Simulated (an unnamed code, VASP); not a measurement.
Two plane-wave programs on C

POSCAR

```
C
1.0
    2.5031953718      0.0000000000      0.0000000000
   -1.2515976859      2.1678307826      0.0000000000
    0.0000000000      0.0000000000      4.1688692921
C
4
Direct
    0.3333333333      0.6666666667      0.0002313166
    0.6666666667      0.3333333333      0.5002313166
    0.3333333333      0.6666666667      0.3747686834
    0.6666666667      0.3333333333      0.8747686834
```

Contents of INCAR.step1:

```
PREC     = Accurate       # precision mode
ENCUT    = 1430           # plane-wave cutoff, eV
ISMEAR   = 0              # smearing method
SIGMA    = 0.01           # smearing width, eV
LREAL    = F              # projectors in reciprocal space
LASPH    = T              # aspherical terms in the spheres
NELM     = 120            # most SCF steps
NBANDS   = 16             # bands
GGA      = PE             # functional
ALGO     = Normal         # electronic algorithm
EDIFF    = 1E-5           # SCF threshold, eV
LWAVE    = T              # write WAVECAR
LCHARG   = F              # write CHGCAR
GGA_COMPAT= F
```

File INCAR.step2:

```
PREC     = Accurate       # precision mode
ENCUT    = 1430           # plane-wave cutoff, eV
EDIFF    = 1E-6           # SCF threshold, eV
ISMEAR   = 0              # smearing method
SIGMA    = 0.01           # smearing width, eV
LREAL    = F              # projectors in reciprocal space
LASPH    = T              # aspherical terms in the spheres
NELM     = 120            # most SCF steps
ALGO     = Normal         # electronic algorithm
ISIF     = 2              # what is computed and relaxed
LWAVE    = F              # write WAVECAR
LCHARG   = T              # write CHGCAR
METAGGA  = R2SCAN         # meta-GGA
LMIXTAU  = T            
LELF     = T              # ELF
LVHAR    = T            
NBANDS   = 16             # bands
ISTART   = 1            
GGA_COMPAT= F
```

KPOINTS

```
regular mesh
0
Gamma
  9 9 6
```

Input for the unnamed code:

```yaml
crystal:
  lattice:
    - [2.5031953718, 0.0, 0.0]
    - [-1.2515976859, 2.1678307826, 0.0]
    - [0.0, 0.0, 4.1688692921]
  atoms:
    - { symbol: C, position: [0.3333333333, 0.6666666667, 0.0002313166] }
    - { symbol: C, position: [0.6666666667, 0.3333333333, 0.5002313166] }
    - { symbol: C, position: [0.3333333333, 0.6666666667, 0.3747686834] }
    - { symbol: C, position: [0.6666666667, 0.3333333333, 0.8747686834] }
kpoints:
  mp_grid: { grid: [9, 9, 6] }
hamiltonian:
  xc: r2scan
scf:
  occupations: { method: fixed }
  n_extra_bands: 5
output:
  forces: true
  stress: true
  eigenvalues: true
```

Alike in both runs: task single point; functional r2SCAN; k mesh 9 × 9 × 6; no spin polarisation.

```csv
,VASP,unnamed code
version,VASP 6.6.1,unnamed code
potentials or method,"VASP PAW PBE potentials, release 64 (C_h)","plane waves, PAW"
plane-wave cutoff (eV),1430,500
occupations,"gaussian, width 0.01 eV",fixed
valence electrons in the cell,16,16
```

```tsv
	VASP	unnamed code	unnamed code less VASP
gap on the k mesh at the Fermi level (eV)	3.59	3.60	+0.006
pressure (GPa)	-0.6	0.0	+0.61
```

VASP's potentials were made for PBE, not for r2SCAN.

Run times:

- unnamed code: 1.2 s of wall time on 2 threads of an Arm Neoverse V1, started by `dft run input.yaml --threads 2 --pin off --max-ram 3686MiB --backend cpu --events-out ev --progress --plain --runs-dir out`.

Each run was timed once on a host shared with other jobs, which can slow it. A time includes anything else that the run computed. The unnamed code was a development build.
